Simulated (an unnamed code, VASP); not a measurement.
## InSbMoO6 in VASP and in the unnamed code

```
In Sb Mo O
1.0
     5.16718    0.00000    0.00000
     0.00000    5.39305    0.00000
     0.00000    0.00000    9.02233
In Sb Mo O
2 2 2 12
Direct
  0.00000 0.50000 0.52373
  0.50000 0.00000 0.47627
  0.00000 0.00000 0.76728
  0.50000 0.50000 0.23272
  0.50000 0.50000 0.80994
  0.00000 0.00000 0.19006
  0.21920 0.18203 0.61138
  0.78080 0.81797 0.61138
  0.71920 0.31797 0.38862
  0.28080 0.68203 0.38862
  0.25113 0.67962 0.70603
  0.74887 0.32038 0.70603
  0.75113 0.82038 0.29397
  0.24887 0.17962 0.29397
  0.34556 0.29350 0.92577
  0.65444 0.70650 0.92577
  0.84556 0.20650 0.07423
  0.15444 0.79350 0.07423
```

Alike in both runs: functional PBE; dispersion D4; k mesh 4 × 4 × 2; occupations gaussian, width 0.1 eV; no spin polarisation.

The unnamed code relaxed the structure, and its values are those at the end. VASP's run is a single point on that final structure, the one shown.

|  | VASP | unnamed code |
| --- | --- | --- |
| version | VASP 6.6.1 | unnamed code |
| potentials or method | VASP PAW PBE potentials, release 64 (In_d, Sb, Mo_sv, O) | scalar-relativistic, plane waves, PAW |
| plane-wave cutoff (eV) | 520 | 420 |
| valence electrons in the cell | 136 | 156 |

VASP gave:

| Property | Result |
| --- | --- |
| gap on the k mesh at the Fermi level (eV) | 2.42 |
| least direct gap on the mesh (eV) | 2.70 |
| pressure (GPa) | 0.1 |
| rms of the force components (eV/Å) | 0.039 |

Which values does the unnamed code return?

gap on the k mesh at the Fermi level (eV): 2.44; least direct gap on the mesh (eV): 2.71; pressure (GPa): 0.0; rms of the force components (eV/Å): 0.018.

VASP's potentials hold 136 valence electrons a cell and the unnamed code's 156, so a difference there can come from the potentials and not from the codes. The unnamed code's warnings: dispersion switch in reach, relaxed geometry near dispersion switch.

Spin-orbit coupling is off throughout.

Cost of the runs:

- unnamed code: 256 s of wall time on 4 threads of an Intel Xeon at 2.5 GHz (Skylake/Cascade Lake), started by `dft run input.yaml --threads 4 --pin off --max-ram 10240MiB --backend cpu --events-out ev --progress --plain --runs-dir out`.

Each run was timed once on a host shared with other jobs, which can slow it. The unnamed code's time covers its whole relaxation, of 7 steps. The unnamed code was a development build. These times show the scale of the cost.
